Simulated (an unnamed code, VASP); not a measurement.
**One calculation of PtSe2, two programs**

POSCAR

```
PtSe2
1.0
    3.7540632127      0.0000000000      0.0000000000
   -1.8770316063      3.2511141096      0.0000000000
    0.0000000000      0.0000000000     60.0613416738
Se Pt
8 4
Direct
    0.6666666667      0.3333333333      0.3565263321
    0.3333333333      0.6666666667      0.3996315086
    0.6666666667      0.3333333333      0.4380673558
    0.3333333333      0.6666666667      0.4809991998
    0.6666666667      0.3333333333      0.5190008002
    0.3333333333      0.6666666667      0.5619326442
    0.6666666667      0.3333333333      0.6003684914
    0.3333333333      0.6666666667      0.6434736679
    0.0000000000      0.0000000000      0.3783553049
    0.0000000000      0.0000000000      0.4595325872
    0.0000000000      0.0000000000      0.5404674128
    0.0000000000      0.0000000000      0.6216446951
```

Contents of INCAR.step1:

```
SYSTEM = PtSe2
  ALGO = Normal
  DIPOL = 0.5 0.5 0.500
  EDIFF = 1E-4
  ENCUT = 520
  GGA = PE
  IDIPOL = 3
  ISMEAR = 0
  KPAR = 4
  LASPH = .TRUE.
  LCHARG = .FALSE.
  LDIPOL = .TRUE.
  LREAL = .FALSE.
  LWAVE = .TRUE.
  NBANDS = 56
  NELM = 60
  PREC = Accurate
  SIGMA = 0.1
```

Contents of INCAR.step2:

```
SYSTEM = PtSe2
  ALGO = Normal
  DIPOL = 0.5 0.5 0.500
  EDIFF = 1E-7
  ENCUT = 520
  IDIPOL = 3
  ISIF = 2
  ISMEAR = 0
  ISTART = 1
  KPAR = 4
  LASPH = .TRUE.
  LCHARG = .FALSE.
  LDIPOL = .TRUE.
  LMIXTAU = .TRUE.
  LREAL = .FALSE.
  LWAVE = .FALSE.
  METAGGA = R2SCAN
  NBANDS = 56
  NELM = 60
  PREC = Accurate
  SIGMA = 0.1
```

The input KPOINTS:

```
k-points
0
G
  12 12 1
  0 0 0
```

Input for the unnamed code:

```yaml
crystal:
  lattice:
    - [3.7540632127, 0.0, 0.0]
    - [-1.8770316063, 3.2511141096, 0.0]
    - [0.0, 0.0, 60.0613416738]
  atoms:
    - { symbol: Se, position: [0.6666666667, 0.3333333333, 0.3565263321] }
    - { symbol: Pt, position: [0.0, 0.0, 0.3783553049] }
    - { symbol: Se, position: [0.3333333333, 0.6666666667, 0.3996315086] }
    - { symbol: Se, position: [0.6666666667, 0.3333333333, 0.4380673558] }
    - { symbol: Pt, position: [0.0, 0.0, 0.4595325872] }
    - { symbol: Se, position: [0.3333333333, 0.6666666667, 0.4809991998] }
    - { symbol: Se, position: [0.6666666667, 0.3333333333, 0.5190008002] }
    - { symbol: Pt, position: [0.0, 0.0, 0.5404674128] }
    - { symbol: Se, position: [0.3333333333, 0.6666666667, 0.5619326442] }
    - { symbol: Se, position: [0.6666666667, 0.3333333333, 0.6003684914] }
    - { symbol: Pt, position: [0.0, 0.0, 0.6216446951] }
    - { symbol: Se, position: [0.3333333333, 0.6666666667, 0.6434736679] }
  periodic: [true, true, false]
basis:
  ecutwfc: 500
kpoints:
  mp_grid: { grid: [12, 12, 1] }
  band_path:
    path:
      - [0.0, 0.0, 0.0]
      - [0.05, 0.0, 0.0]
      - [0.1, 0.0, 0.0]
      - [0.15, 0.0, 0.0]
      - [0.2, 0.0, 0.0]
      - [0.25, 0.0, 0.0]
      - [0.3, 0.0, 0.0]
      - [0.35, 0.0, 0.0]
      - [0.4, 0.0, 0.0]
      - [0.45, 0.0, 0.0]
      - [0.5, 0.0, 0.0]
      - [0.4833333333, 0.0333333333, 0.0]
      - [0.4666666667, 0.0666666667, 0.0]
      - [0.45, 0.1, 0.0]
      - [0.4333333333, 0.1333333333, 0.0]
      - [0.4166666667, 0.1666666667, 0.0]
      - [0.4, 0.2, 0.0]
      - [0.3833333333, 0.2333333333, 0.0]
      - [0.3666666667, 0.2666666667, 0.0]
      - [0.35, 0.3, 0.0]
      - [0.3333333333, 0.3333333333, 0.0]
      - [0.3, 0.3, 0.0]
      - [0.2666666667, 0.2666666667, 0.0]
      - [0.2333333333, 0.2333333333, 0.0]
      - [0.2, 0.2, 0.0]
      - [0.1666666667, 0.1666666667, 0.0]
      - [0.1333333333, 0.1333333333, 0.0]
      - [0.1, 0.1, 0.0]
      - [0.0666666667, 0.0666666667, 0.0]
      - [0.0333333333, 0.0333333333, 0.0]
      - [0.0, 0.25, 0.0]
    npoints: 1
hamiltonian:
  xc: r2scan
scf:
  occupations: { method: gaussian, width: 0.1 }
  n_extra_bands: 6
output:
  forces: true
  stress: true
  eigenvalues: true
```

Alike in both runs: task single point; functional r2SCAN; k mesh 12 × 12 × 1; occupations gaussian, width 0.1 eV; no spin polarisation.

|  | VASP | unnamed code |
| --- | --- | --- |
| version | VASP 6.6.1 | unnamed code |
| potentials or method | VASP PAW PBE potentials, release 64 (Se, Pt) | scalar-relativistic, plane waves, PAW |
| plane-wave cutoff (eV) | 520 | 500 |
| valence electrons in the cell | 88 | 200 |

|  | VASP | unnamed code | unnamed code less VASP |
| --- | --- | --- | --- |
| gap on the k mesh at the Fermi level (eV) | none | none | - |
| rms of the force components (eV/Å) | 0.106 | 0.112 | +0.0060 |

VASP's potentials were made for PBE, not for r2SCAN. A gap of «none» marks a metal or a gap that the smearing closes. VASP's potentials hold 88 valence electrons a cell and the unnamed code's 200, so a difference there can come from the potentials and not from the codes.

Spin-orbit coupling is off throughout.

Run times:

- unnamed code: 17 s of wall time on 8 threads of an AMD EPYC 9R45 (Zen 5), started by `dft run input.yaml --threads 8 --pin off --max-ram 22528MiB --backend cpu --events-out ev --progress --plain --runs-dir out`.

Each time is that of a single run on a host shared with other jobs, which can slow it. A time includes anything else that the run computed. The unnamed code was a development build. These times show the scale of the cost.
